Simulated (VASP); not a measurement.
Crystal: InSe.

```xyz
4
Lattice="2.0000 1.1547 8.4400 -2.0000 1.1547 8.4400 0.0000 -2.3094 8.4400" Properties=species:S:1:pos:R:3 pbc="T T T"
In    0.0000    0.0000   22.4994
In    0.0000    0.0000    0.0000
Se    0.0000    0.0000    4.3525
Se    0.0000    0.0000    9.7102
```

```yaml
Program: VASP 6.6.1
Task: relaxation of cell and atoms
Functional: PBE
Potentials_or_basis: VASP PAW PBE potentials, release 64 (In_d, Se)
Cutoff: 500 eV
k_mesh: 8 × 8 × 8
Occupations: fermi-dirac, width 0.05 eV
Spin: no spin polarisation
```

At the start: pressure 2.8 GPa; volume 29.24 Å³/atom.

Task: Where does the relaxation end?

Result: Over 22 steps the energy falls by 21.2 meV/atom and the volume is 33.25 Å³/atom (+13.7 %); space group R3m (No. 160, to 0.1 Å) before and after.

Step by step:
```
step  energy change (eV)  largest force (eV/Å)  pressure (GPa)  volume (Å³)
   1              0.0000                0.3796            2.80       116.95
   2             -0.0401                0.4249           -1.07       125.80
   3             -0.0552                0.2036            0.13       122.60
   4             -0.0593                0.1596            0.07       123.25
   5             -0.0631                0.1255           -0.04       124.68
   6             -0.0652                0.0710            0.00       124.81
   7             -0.0664                0.0386            0.07       124.97
   8             -0.0680                0.0331            0.08       125.23
   9             -0.0724                0.0162            0.10       126.01
  10             -0.0784                0.0417            0.16       127.55
  11             -0.0826                0.0955            0.39       130.57
  12             -0.0845                0.0196            0.07       132.03
  13             -0.0845                0.0316           -0.02       132.44
  14             -0.0845                0.0296           -0.02       132.40
  15             -0.0846                0.0247           -0.01       132.47
  16             -0.0847                0.0190            0.00       132.67
  17             -0.0847                0.0215            0.00       132.71
  18             -0.0848                0.0072            0.02       132.77
  19             -0.0848                0.0103            0.02       132.78
  20             -0.0848                0.0112            0.00       132.92
  21             -0.0848                0.0117           -0.02       132.99
  22             -0.0848                0.0089           -0.01       133.01
```

Final structure:
```
In Se
1.0
     2.04489    1.18062    9.18235
    -2.04489    1.18062    9.18235
     0.00000   -2.36123    9.18235
In Se
2 2
Direct
  0.89300 0.89300 0.89300
  0.99566 0.99566 0.99566
  0.18009 0.18009 0.18009
  0.37525 0.37525 0.37525
```

Run time: the PBE cell relaxation behind this (4 atoms in its input) needed 19 min of wall time on 8 MPI ranks of Intel Xeon Platinum 8488C (Sapphire Rapids). Command: `mpirun -np 8 vasp_std > vasp.out`. The host was shared with other jobs.
